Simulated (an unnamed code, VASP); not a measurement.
C in VASP and in the unnamed code

File INCAR:

```
SYSTEM = C
  PREC = Accurate
  ENCUT = 520
  EDIFF = 1E-6
  ISMEAR = 0
  SIGMA = 0.05
  LREAL = .False.
  LASPH = .True.
  NELM = 80
  ALGO = Normal
  ISIF = 2
  LWAVE = .False.
  LCHARG = .False.
  GGA = PS
  IVDW = 12
  NBANDS = 11
```

KPOINTS

```
regular mesh
0
Gamma
  15 15 15
  0 0 0
```

POSCAR

```
C
1.0
    1.1983199578      0.6918503502      3.2008942776
   -1.1983199578      0.6918503502      3.2008942776
    0.0000000000     -1.3837007004      3.2008942776
C
2
Direct
    0.1665836162      0.1665836162      0.1665836162
    0.8334163838      0.8334163838      0.8334163838
```

Input for the unnamed code:

```yaml
crystal:
  lattice:
    - [1.1983199578, 0.6918503502, 3.2008942776]
    - [-1.1983199578, 0.6918503502, 3.2008942776]
    - [0.0, -1.3837007004, 3.2008942776]
  atoms:
    - { symbol: C, position: [0.1665836162, 0.1665836162, 0.1665836162] }
    - { symbol: C, position: [0.8334163838, 0.8334163838, 0.8334163838] }
basis:
  ecutwfc: 520.0
kpoints:
  mp_grid: { grid: [15, 15, 15] }
hamiltonian:
  xc: pbesol
  pseudopotentials: { kind: paw, paw: { folder: soft_1 } }
  dispersion: d3bj
scf:
  occupations: { method: gaussian, width: 0.05 }
output:
  forces: true
  stress: true
  eigenvalues: true
```

Change from the starting cell: mode 5 frozen in at +0.000 Å, equal normal strain along x, y and z -0.0250.

Alike in both runs: task single point; functional PBEsol; dispersion D3(BJ); k mesh 15 × 15 × 15; occupations gaussian, width 0.05 eV; no spin polarisation.

|  | VASP | unnamed code |
| --- | --- | --- |
| version | VASP 6.6.1 | unnamed code |
| potentials or method | VASP PAW PBE potentials, release 64 (C) | scalar-relativistic, plane waves, PAW |
| plane-wave cutoff (eV) | 520 | 520 |
| valence electrons in the cell | 8 | 8 |

|  | VASP | unnamed code | unnamed code less VASP |
| --- | --- | --- | --- |
| gap on the k mesh at the Fermi level (eV) | 0.84 | 0.84 | -0.001 |
| least direct gap on the mesh (eV) | 0.84 | 0.84 | -0.001 |
| pressure (GPa) | 27.4 | 26.6 | -0.82 |
| traceless stress, the component that is largest in VASP (GPa) | -26.46 | -25.53 | +0.932 |

VASP's potentials were made for PBE, not for PBEsol, and the unnamed code warns of the same on its side.

Cost of the runs:

- unnamed code: 3.8 s of wall time on 1 thread of an AMD EPYC 7R43 (Zen 3), started by `dft run input.yaml --threads 1 --pin off --max-ram 2048MiB --backend cpu --events-out ev --progress --plain --runs-dir out`.

Each run was timed once on a host shared with other jobs, which can slow it. A run may also have computed things that aren't shown. The unnamed code was a development build. These times show the scale of the cost.
